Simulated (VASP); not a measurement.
# Rb3Sn in VASP: notebook, part 2 of 2

VASP 6.6.1.

### 5 Single point, PBE

INCAR

```
PREC = Accurate ; ENCUT = 520
EDIFF = 1E-7 ; ISMEAR = 0
SIGMA = 0.1 ; LREAL = False
LASPH = True ; NELM = 100
ALGO = Normal ; ISIF = 2
LWAVE = False ; LCHARG = False
GGA = PE ; NBANDS = 28
```

KPOINTS

```
Automatic mesh
0
Gamma
  5 5 5
```

POSCAR

```
Rb3Sn
1.0
    0.0000000000      4.6585840000      4.6585840000
    4.6585840000      0.0000000000      4.6585840000
    4.6585840000      4.6585840000      0.0000000000
Rb Sn
3 1
Direct
    0.2510732875      0.2489267125      0.2510732875
    0.7500000000      0.7500000000      0.7500000000
    0.5000000000      0.5000000000      0.5000000000
    0.0000000000      0.0000000000      0.0000000000
```

Potentials or basis: VASP PAW PBE potentials, release 64 (Rb_sv, Sn_d).

The run is started by

```bash
$ cat potpaw_PBE.64/Rb_sv/POTCAR potpaw_PBE.64/Sn_d/POTCAR > POTCAR
$ mpirun -np 1 vasp_std > vasp.out
```

OUTCAR:

```text
PREC = Accurate
   ENCUT = 520
   EDIFF = 1E-7
   ISMEAR = 0
   LREAL = False
   LASPH = True
   NELM = 100
   ISIF = 2
   GGA = PE

 ion  position               nearest neighbor table
   1  0.251  0.249  0.251-   4 4.03   4 4.03   3 4.03   3 4.03   4 4.04   3 4.04   4 4.04   3 4.04
                             2 4.65   2 4.66   2 4.66   2 4.66   2 4.66   2 4.67
   2  0.750  0.750  0.750-   3 4.03   3 4.03   3 4.03   3 4.03   4 4.03   4 4.03   4 4.03   4 4.03
                             1 4.65   1 4.66   1 4.66   1 4.66   1 4.66   1 4.67
   3  0.500  0.500  0.500-   1 4.03   1 4.03   2 4.03   2 4.03   2 4.03   2 4.03   1 4.04   1 4.04
                             4 4.66   4 4.66   4 4.66   4 4.66   4 4.66   4 4.66
   4  0.000  0.000  0.000-   1 4.03   1 4.03   2 4.03   2 4.03   2 4.03   2 4.03   1 4.04   1 4.04
                             3 4.66   3 4.66   3 4.66   3 4.66   3 4.66   3 4.66

  LATTYP: Found a face centered cubic cell.
 ALAT       =     9.3171680000

  Lattice vectors:

 A1 = (   0.0000000000,   4.6585840000,   4.6585840000)
 A2 = (   4.6585840000,   0.0000000000,   4.6585840000)
 A3 = (   4.6585840000,   4.6585840000,   0.0000000000)

Analysis of symmetry for initial positions (statically):
=====================================================================
 Subroutine PRICEL returns:
[... 172 lines left out ...]
  free energy    TOTEN  =        -6.61058617 eV

  energy without entropy =       -6.55619542  energy(sigma->0) =       -6.58339079

 E-fermi :   1.3630     XC(G=0):  -7.1670

 val. band max:        1.3451806496   @ k =   0.2000   0.0000   0.0000
 cond. band min:       1.3778463293   @ k =   0.0000   0.4000   0.2000
 fundamental gap:      0.0326656797
 Fermi energy:         1.3629740880

 k-point     1 :       0.0000    0.0000    0.0000
  band No.  band energies     occupation
      1     -27.3466      2.00000
      2     -26.5928      2.00000
      3     -26.5819      2.00000
      4     -19.1086      2.00000
      5     -19.1084      2.00000
      6     -19.1082      2.00000
[... 733 lines left out ...]
     27       4.8793      0.00000
     28       5.1578      0.00000

 [... further k-points ...]
[... 5 lines left out ...]
  --------------------------------------------------------------------------------------
  -------------------------------------------------------------------------------------
  Total       -0.0010511     -0.0010841     -0.0010511      0.0000000      0.0000000      0.0076291
  in kB       -0.0083282     -0.0085903     -0.0083282      0.0000000      0.0000000      0.0604497
  external PRESSURE =      -0.0084156 kB  Pullay stress =       0.0000000 kB

 VOLUME and BASIS-vectors are now :
 -----------------------------------------------------------------------------
  energy-cutoff  :      520.00
  volume of cell :      202.20
      direct lattice vectors                 reciprocal lattice vectors
     0.000000000  4.658584000  4.658584000    -0.107328751  0.107328751  0.107328751
     4.658584000  0.000000000  4.658584000     0.107328751 -0.107328751  0.107328751
     4.658584000  4.658584000  0.000000000     0.107328751  0.107328751 -0.107328751

 POSITION                                       TOTAL-FORCE (eV/Angst)
 -----------------------------------------------------------------------------------
      2.32929      2.33929      2.32929         0.000000     -0.009978      0.000000
      6.98788      6.98788      6.98788         0.000000      0.002322      0.000000
      4.65858      4.65858      4.65858        -0.000000      0.003764     -0.000000
      0.00000      0.00000      0.00000        -0.000000      0.003892     -0.000000
 -----------------------------------------------------------------------------------
    total drift:                                0.000000     -0.000016      0.000000

  FREE ENERGIE OF THE ION-ELECTRON SYSTEM (eV)
  ---------------------------------------------------
  free  energy   TOTEN  =        -6.6105861668 eV

  energy  without entropy=       -6.5561954163  energy(sigma->0) =       -6.58339079
```

OSZICAR:

```text
N       E                     dE             d eps       ncg     rms          rms(c)
DAV:   1     0.339945358936E+03    0.33995E+03   -0.17649E+04  1512   0.133E+03
DAV:   2     0.311376062725E+02   -0.30881E+03   -0.29981E+03  1688   0.330E+02
DAV:   3    -0.368702460059E+01   -0.34825E+02   -0.34622E+02  1768   0.118E+02
DAV:   4    -0.711353972904E+01   -0.34265E+01   -0.34061E+01  2492   0.300E+01
DAV:   5    -0.721478556215E+01   -0.10125E+00   -0.10122E+00  2164   0.478E+00    0.373E+00
DAV:   6    -0.669872080311E+01    0.51606E+00   -0.11709E+00  2004   0.302E+00    0.255E+00
DAV:   7    -0.660452996110E+01    0.94191E-01   -0.62514E-01  2016   0.246E+00    0.132E+00
DAV:   8    -0.661206112449E+01   -0.75312E-02   -0.99281E-02  1912   0.158E+00    0.172E-01
DAV:   9    -0.661046353470E+01    0.15976E-02   -0.16879E-02  2036   0.530E-01    0.101E-01
DAV:  10    -0.661054996408E+01   -0.86429E-04   -0.15371E-03  1848   0.212E-01    0.351E-02
DAV:  11    -0.661058109491E+01   -0.31131E-04   -0.11473E-04  2464   0.533E-02    0.201E-02
DAV:  12    -0.661058579323E+01   -0.46983E-05   -0.40583E-05  1952   0.228E-02    0.482E-03
DAV:  13    -0.661058619463E+01   -0.40140E-06   -0.31134E-06  1984   0.105E-02    0.108E-03
DAV:  14    -0.661058616677E+01    0.27852E-07   -0.11561E-07  1392   0.186E-03
   1 F= -.66105862E+01 E0= -.65833908E+01  d E =-.543908E-01
```

Run time: 2.2 min. Hardware: 1 thread of Intel Xeon Platinum 8488C (Sapphire Rapids), shared host; peak memory 0.42 GiB.

What came out:

```
Free energy            : -6.6106 eV
Pressure               : 0.0 GPa
Largest force          : 0.010 eV/Å
Band gap on the k mesh : zero (an odd number of electrons rules out a gap without spin polarisation)
```

Forces on the atoms (eV/Å):
```
Rb   0.000 -0.010  0.000
Rb   0.000  0.002  0.000
Rb   0.000  0.004  0.000
Sn   0.000  0.004  0.000
```

Caveat: spin-orbit coupling is left out, which moves the levels of the heavy elements.

### 6 Single point, PBE

INCAR

```
SYSTEM = Rb3Sn
ALGO = Normal
EDIFF = 1E-7
ENCUT = 520
GGA = PE
ISIF = 2
ISMEAR = 0
LASPH = .TRUE.
LCHARG = .FALSE.
LREAL = .FALSE.
LWAVE = .FALSE.
NBANDS = 28
NELM = 80
PREC = Accurate
SIGMA = 0.1
```

KPOINTS

```
k-points
0
G
  5 5 5
  0 0 0
```

POSCAR: that of step 5 with these lines changed.

```diff
@@ -8,3 +8,3 @@
 Direct
-    0.2510732875      0.2489267125      0.2510732875
+    0.2521465750      0.2478534250      0.2521465750
     0.7500000000      0.7500000000      0.7500000000
```

Potentials or basis: VASP PAW PBE potentials, release 64 (Rb_sv, Sn_d).

The run is started by

```bash
$ cat potpaw_PBE.64/Rb_sv/POTCAR potpaw_PBE.64/Sn_d/POTCAR > POTCAR
$ mpirun -np 1 vasp_std > vasp.out
```

It took 2.1 min on 1 thread of Intel Xeon Platinum 8488C (Sapphire Rapids), shared host; peak memory 0.42 GiB.

It converged, with:

```
Free energy            : -6.6104 eV
Pressure               : 0.0 GPa
Largest force          : 0.020 eV/Å
Band gap on the k mesh : zero (an odd number of electrons rules out a gap without spin polarisation)
```

Forces on the atoms (eV/Å):
```
Rb   0.000 -0.020  0.000
Rb   0.000  0.005  0.000
Rb   0.000  0.008  0.000
Sn   0.000  0.008  0.000
```

Levels at points of the mesh, in eV from the Fermi level:
| k point | band 19 | band 20 | band 21 | band 22 | band 23 | band 24 |
| --- | --- | --- | --- | --- | --- | --- |
| (0.00, 0.00, 0.00) | 0.02 | 0.02 | 0.02 | 0.07 | 1.95 | 1.95 |

Caveat: spin-orbit coupling is left out, which moves the levels of the heavy elements.

### 7 The runs side by side

```tsv
cell	gap on the mesh (eV)	pressure (GPa)	largest force (eV/Å)
as given, atomic positions A	none	0.0	-
as given, atomic positions B	none	0.0	0.02
as given, atomic positions C	none	0.0	0.01
as given, atomic positions D	none	0.0	0.01
as given, atomic positions E	none	0.0	0.02
```

Alike in all rows: task single point; level PBE; potentials or basis VASP PAW PBE potentials, release 64 (Rb_sv, Sn_d); no spin polarisation; k mesh 5 × 5 × 5; cutoff (eV) 520; smearing gaussian 0.1 eV.

Caveats: spin-orbit coupling is left out, which moves the levels of the heavy elements.

Absolute energies hang on the potentials; compare differences alone.

The gap in the log of VASP goes by the Fermi energy; the results here count the filled bands.